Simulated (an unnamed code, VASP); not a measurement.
## Two plane-wave programs on CsMgBiO3

The input INCAR:

```
PREC = Accurate
ENCUT = 840
EDIFF = 1E-7
ISMEAR = -1
SIGMA = 0.01
LREAL = False
LASPH = True
NELM = 120
ALGO = Normal
ISIF = 3
LWAVE = False
LCHARG = False
IBRION = 2
NSW = 80
EDIFFG = -0.005
GGA_COMPAT = False
NELMIN = 4
```

KPOINTS

```
Automatic mesh
0
Gamma
  4 4 4
```

The input POSCAR:

```
CsMgBiO3
1.0
    3.2305168850      1.8651397932      3.7970092067
   -3.2305168850      1.8651397932      3.7970092067
    0.0000000000     -3.7302795864      3.7970092067
Cs Mg Bi O
1 1 1 3
Direct
    0.9172816533      0.9172816533      0.9172816533
    0.3021917433      0.3021917433      0.3021917433
    0.5652985533      0.5652985533      0.5652985533
    0.4913922600      0.9822380200      0.4913922600
    0.4913922600      0.4913922600      0.9822380200
    0.9822380200      0.4913922600      0.4913922600
```

Input for the unnamed code:

```yaml
crystal:
  lattice:
    a: 6.46103377
    b: 6.46103377
    c: 11.39102762
    alpha: 90.0
    beta: 90.0
    gamma: 120.0
  space_group: 160
  atoms:
    - { symbol: Cs, position: [0.3333333333333333, 0.6666666666666666, 0.58394832] }
    - { symbol: Mg, position: [0.3333333333333333, 0.6666666666666666, 0.96885841] }
    - { symbol: Bi, position: [0.3333333333333333, 0.6666666666666666, 0.23196522] }
    - { symbol: O, position: [0.16971808, 0.83028192, 0.32167418] }
  reduce_to_primitive: true
kpoints:
  mp_grid:
    grid: [4, 4, 4]
hamiltonian:
  xc: lda
  dispersion: none
scf:
  occupations:
    method: fermi_dirac
    width: 0.01
relax:
  f_tol: 0.005
  cell: {}
```

Alike in both runs: task relaxation of cell and atoms; functional LDA; k mesh 4 × 4 × 4; occupations fermi-dirac, width 0.01 eV; no spin polarisation.

```csv
,VASP,unnamed code
version,VASP 6.6.1,unnamed code
potentials or method,"VASP PAW LDA potentials, release 64 (Cs_sv, Mg_sv, Bi_d, O), cutoff 840 eV","plane waves, PAW"
valence electrons in the cell,52,52
```

|  | VASP | unnamed code | unnamed code less VASP |
| --- | --- | --- | --- |
| relaxed volume (Å³/atom) | 21.50 | 21.48 | -0.014 |
| relaxed length of the cell vector where the two differ most in proportion (Å) | 5.230 | 5.234 | +0.0035 |

LDA's correlation is that of Perdew and Zunger in VASP and of Perdew and Wang (1992) in the unnamed code.

Spin-orbit coupling is off throughout.
